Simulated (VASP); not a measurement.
Crystal: PrScO.

```xyz
3
Lattice="5.6846 0.0000 0.0000 0.0000 1.7650 3.1399 0.0000 -1.7650 3.1399" Properties=species:S:1:pos:R:3 pbc="T T T"
Pr    0.0000    0.0000    0.2436
Sc    2.8423    0.0000    4.4686
O     2.8423    0.0000    0.2596
```

The cell was generated, and may not be a known phase.

```yaml
Program: VASP 6.6.1
Task: relaxation of cell and atoms
Functional: PBE
Potentials_or_basis: VASP PAW PBE potentials, release 64 (Pr, Sc_sv, O)
Cutoff: 600 eV
k_mesh: 6 × 12 × 12
Occupations: gaussian, width 0.1 eV
Spin: no spin polarisation
```

At the start: pressure -4.2 GPa; volume 21.00 Å³/atom.

Problem. How do energy, volume and symmetry change on relaxing?

Solution. Over 32 steps the energy falls by 18.1 meV/atom and the volume is 19.70 Å³/atom (-6.2 %); space group Amm2 (No. 38, to 0.1 Å) before, P-6m2 (No. 187, to 0.1 Å).

The path:
| step | energy change (eV) | largest force (eV/Å) | pressure (GPa) | volume (Å³) |
| --- | --- | --- | --- | --- |
| 1 | 0.0000 | 0.0138 | -4.18 | 63.01 |
| 2 | -0.0393 | 0.0483 | 2.08 | 58.14 |
| 3 | -0.0485 | 0.0220 | -0.08 | 59.55 |
| 4 | -0.0520 | 0.0374 | -0.07 | 59.33 |
| 5 | -0.0535 | 0.0601 | -0.24 | 58.99 |
| 6 | -0.0536 | 0.0584 | 0.23 | 59.01 |
| 7 | -0.0533 | 0.0482 | 0.06 | 59.17 |
| 8 | -0.0536 | 0.0554 | 0.14 | 59.06 |
| 9 | -0.0536 | 0.0178 | -0.18 | 59.22 |
| 10 | -0.0537 | 0.0273 | -0.06 | 59.15 |
| 11 | -0.0537 | 0.0207 | -0.10 | 59.17 |
| 12 | -0.0538 | 0.0174 | -0.07 | 59.13 |
| 13 | -0.0540 | 0.0550 | 0.11 | 59.06 |
| 14 | -0.0540 | 0.0500 | 0.07 | 59.06 |
| 15 | -0.0542 | 0.0364 | 0.00 | 59.07 |
| 16 | -0.0542 | 0.0236 | 0.02 | 59.09 |
| 17 | -0.0542 | 0.0233 | 0.03 | 59.09 |
| 18 | -0.0543 | 0.0193 | 0.07 | 59.10 |
| 19 | -0.0543 | 0.0126 | 0.19 | 59.14 |
| 20 | -0.0543 | 0.0121 | -0.04 | 59.21 |
| 21 | -0.0543 | 0.0094 | -0.27 | 59.19 |
| 22 | -0.0543 | 0.0072 | -0.45 | 59.16 |
| 23 | -0.0543 | 0.0101 | -0.25 | 59.15 |
| 24 | -0.0543 | 0.0107 | -0.23 | 59.14 |
| 25 | -0.0543 | 0.0116 | -0.19 | 59.14 |
| 26 | -0.0543 | 0.0102 | -0.16 | 59.14 |
| 27 | -0.0543 | 0.0074 | -0.15 | 59.13 |
| 28 | -0.0543 | 0.0076 | -0.17 | 59.11 |
| 29 | -0.0543 | 0.0182 | 0.02 | 59.07 |
| 30 | -0.0543 | 0.0109 | 0.09 | 59.09 |
| 31 | -0.0543 | 0.0082 | 0.08 | 59.10 |
| 32 | -0.0543 | 0.0080 | 0.06 | 59.10 |

Final structure:
```yaml
crystal:
  lattice:
    - [5.50413, 0.00000, 0.00000]
    - [0.00000, 1.75951, 3.05148]
    - [0.00000, -1.75951, 3.05148]
  atoms:
    - { symbol: Pr, position: [0.00000, 0.04146, 0.04146] }
    - { symbol: Sc, position: [0.50000, 0.70862, 0.70862] }
    - { symbol: O, position: [0.50000, 0.04163, 0.04163] }
```

Caveat: the run has no spin polarisation; semilocal functionals describe open f shells poorly, which spoils levels, moments and volumes.

The PBE cell relaxation behind this (3 atoms in its input) took 46 min of wall time on one MPI rank of Intel Xeon 6975P-C (Granite Rapids). Launch command: `mpirun -np 1 vasp_std > vasp.out`. The host was shared with other jobs.
